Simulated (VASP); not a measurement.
Input of a VASP 6.6.1 run:

Contents of INCAR:

```
  PREC = Accurate
  ENCUT = 520
  EDIFF = 1E-8
  ISMEAR = -1
  SIGMA = 0.05
  LREAL = False
  LASPH = True
  NELM = 60
  ALGO = Normal
  ISIF = 2
  LWAVE = False
  LCHARG = False
  GGA = PE
  LEFG = True
  NBANDS = 10
```

Contents of KPOINTS:

```
regular mesh
0
Gamma
  18 18 18
```

File POSCAR:

```
Cl
1.0
    2.8119661091      0.0000000000      0.0000000000
    0.0000000000      2.8119661091      0.0000000000
    0.0000000000      0.0000000000      2.8119661091
Cl
1
Direct
    0.0000000000      0.0000000000      0.0000000000
```

Potentials or basis: VASP PAW PBE potentials, release 64 (Cl).

Run with:

```sh
$ cat potpaw_PBE.64/Cl/POTCAR > POTCAR
$ mpirun -np 1 vasp_std > vasp.out
```

Estimate the band gap on the k mesh.

zero (an odd number of electrons rules out a gap without spin polarisation).

Predict the pressure.

1.9 GPa.

Caveat: an odd number of electrons without spin polarisation forces a metal; a magnetic or distorted state may lie lower.

The VASP run behind this took 29 s of wall time on one MPI rank of Intel Xeon 8481C. The host was shared, so the time is rough.
